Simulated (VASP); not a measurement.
Input of a VASP 6.6.1 run:

The input POSCAR:

```
PbSe
1.0
    3.0896071229      3.0896071229      0.0000000000
   -3.0896071229      3.0896071229      0.0000000000
    0.0000000000      3.0896071229      3.0896071229
Pb Se
1 1
Direct
    0.0000000000      0.0000000000      0.0000000000
    0.5000000000      0.5000000000      0.0000000000
```

The input INCAR.step1:

```
SYSTEM = PbSe
PREC = Accurate
ENCUT = 550
ISMEAR = 0
SIGMA = 0.01
LREAL = .False.
LASPH = .True.
NELM = 120
GGA = PE
ALGO = Normal
EDIFF = 1E-5
LWAVE = .True.
LCHARG = .False.
GGA_COMPAT = .False.
IBRION = 2
ISIF = 3
EDIFFG = -0.005
NELMIN = 4
NSW = 100
```

File INCAR.step2:

```
SYSTEM = PbSe
PREC = Accurate
ENCUT = 550
EDIFF = 1E-7
ISMEAR = 0
SIGMA = 0.01
LREAL = .False.
LASPH = .True.
NELM = 120
ALGO = Normal
ISIF = 3
LWAVE = .False.
LCHARG = .False.
METAGGA = R2SCAN
LMIXTAU = .True.
IBRION = 2
NSW = 100
EDIFFG = -0.002
PSTRESS = -20.0
ISTART = 1
GGA_COMPAT = .False.
NELMIN = 4
```

File KPOINTS:

```
Automatic mesh
0
Gamma
  6 6 6
  0 0 0
```

Potentials or basis: VASP PAW PBE potentials, release 64 (Pb_d, Se).

Run with:

```bash
$ cat potpaw_PBE.64/Pb_d/POTCAR potpaw_PBE.64/Se/POTCAR > POTCAR
$ cp INCAR.step1 INCAR
$ mpirun -np 1 vasp_std > vasp.out
$ cp INCAR.step2 INCAR
$ mpirun -np 1 vasp_std > vasp.out
```

(1) Predict the relaxed volume.

(2) Estimate the space group after relaxing (to 0.1 Å).

(3) Predict the relaxed cell.

(4) Predict the band gap on the k mesh.

## Answers

(1) 30.74 Å³/atom.

(2) Fm-3m (No. 225).

(3) a = 4.430 Å, b = 4.430 Å, c = 4.430 Å, α = 60.00°, β = 60.00°, γ = 90.00°.

(4) 0.80 eV.

Caveat: the cell is relaxed towards a set pressure, so the run minimises the enthalpy, not the energy; the PAW data sets were made with another functional, which shifts forces and pressure a little; spin-orbit coupling is left out, which moves the levels of the heavy elements.

The r2SCAN cell relaxation behind this (2 atoms in its input) took 3 min (wall time) on one MPI rank of Intel Xeon 8481C. The host was shared, so the time is rough.
